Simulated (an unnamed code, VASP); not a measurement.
# One calculation of CsBr, two programs

File INCAR:

```
SYSTEM = CsBr
ALGO = Normal
EDIFF = 1E-6
ENCUT = 500
GGA = PS
GGA_COMPAT = .FALSE.
ISIF = 2
ISMEAR = -1
LASPH = .TRUE.
LCHARG = .FALSE.
LREAL = .FALSE.
LWAVE = .FALSE.
NBANDS = 15
NELM = 120
PREC = Accurate
SIGMA = 0.05
```

The input KPOINTS:

```
k-points
0
G
  6 6 6
  0 0 0
```

The input POSCAR:

```
CsBr
1.0
    4.2373194383      0.0000000000      0.0000000000
    0.0000000000      4.2373194383      0.0000000000
    0.0000000000      0.0000000000      4.2373194383
Cs Br
1 1
Direct
    0.0000000000      0.0000000000      0.0000000000
    0.5000000000      0.5000000000      0.5000000000
```

Contents of input.yaml:

```yaml
crystal:
  lattice:
    - [4.2373194383, 0.0, 0.0]
    - [0.0, 4.2373194383, 0.0]
    - [0.0, 0.0, 4.2373194383]
  atoms:
    - { symbol: Cs, position: [0.0, 0.0, 0.0] }
    - { symbol: Br, position: [0.5, 0.5, 0.5] }
kpoints:
  mp_grid: { grid: [6, 6, 6] }
scf:
  occupations: { method: fermi_dirac, width: 0.05 }
hamiltonian:
  xc: pbesol
  pseudopotentials: { kind: all_electron, lapw: { basis_error: 0.0005 } }
output:
  forces: true
  stress: true
  eigenvalues: true
```

Change from the starting cell: volume scaled by 0.94.

Alike in both runs: task single point; functional PBEsol; k mesh 6 × 6 × 6; occupations fermi-dirac, width 0.05 eV; no spin polarisation.

|  | VASP | unnamed code |
| --- | --- | --- |
| version | VASP 6.6.1 | unnamed code |
| potentials or method | VASP PAW PBE potentials, release 64 (Cs_sv, Br), cutoff 500 eV | all-electron LAPW, scalar-relativistic |

|  | VASP | unnamed code | unnamed code less VASP |
| --- | --- | --- | --- |
| gap on the k mesh at the Fermi level (eV) | 4.45 | 4.46 | +0.011 |
| least direct gap on the mesh (eV) | 4.45 | 4.46 | +0.011 |
| pressure (GPa) | 0.1 | 0.1 | -0.06 |

VASP's potentials were made for PBE, not for PBEsol. The unnamed code ran all-electron here, and VASP with PAW potentials.

Spin-orbit coupling is off throughout.

Time and hardware:

|  | VASP | unnamed code |
| --- | --- | --- |
| wall time | not given | 8.5 s |
| run on | 1 core | 1 thread |
| processor | Intel Xeon 6975P-C (Granite Rapids) | Arm Neoverse N1 |
| launch command | `mpirun -np 1 vasp_std > vasp.out` | `dft run input.yaml --threads 1 --pin off --max-ram 3072MiB --backend cpu --events-out ev --progress --plain --runs-dir out` |

Each time is that of a single run on a shared host, so it is rough. A run may also have computed things that aren't shown. The unnamed code was a development build. These times show the scale of the cost.
